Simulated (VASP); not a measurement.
Runs of VASP 6.6.1 on Er2O. The structure is that of space group Fm-3m (No. 225), or close to it. The cells are those of the table. The cell was built from a structure type or drawn by symmetry, and may not be a known phase.

```tsv
task	cell	k mesh	gap on the mesh (eV)	pressure (GPa)	relaxed volume (Å³/atom)
single point	a = 4.253 Å, angles 60.0°, 3 atoms	6 × 6 × 6	none	0.1	-
single point	a = 4.250 Å, angles 60.0°, 3 atoms	14 × 14 × 14	none	(b)	-
single point	a = 4.458 Å, angles 60.0°, 3 atoms	6 × 6 × 6	none	(a)	-
relaxation of cell and atoms	relaxed from a = 4.253 Å, angles 60.0°, 3 atoms	14 × 14 × 14	none	0.0	18.18
relaxation of cell and atoms	relaxed from a = 4.458 Å, angles 60.0°, 3 atoms	6 × 6 × 6	none	0.0	18.16
```

Alike in all rows: level PBE; potentials or basis VASP PAW PBE potentials, release 64 (Er_3, O), 4f in core; no spin polarisation; cutoff (eV) 600; smearing gaussian 0.1 eV.

Question: Fill in the values left out.

Answer: (a) -7.6; (b) 0.3.

Caveats: spin-orbit coupling is left out, which moves the levels of the heavy elements; the 4f electrons are frozen in the core, so they carry no moment and show no levels; the run has no spin polarisation; the cell stands under tension (at least some runs).

A k mesh can miss the band edges, and the runs leave out spin-orbit coupling on Er.

A gap of «none» marks levels without a gap at the run's occupations.

Wall-clock times with 3 atoms in the input: PBE single point (3 runs), 23 s to 1.7 min each; PBE cell relaxation (2 runs), 51 s to 2.8 min each. They ran on one MPI rank of Intel Xeon Platinum 8375C (Ice Lake). Launch command: `mpirun -np 1 vasp_std > vasp.out`. The times give a sense of scale, and aren't a controlled comparison. The hosts were shared with other jobs.
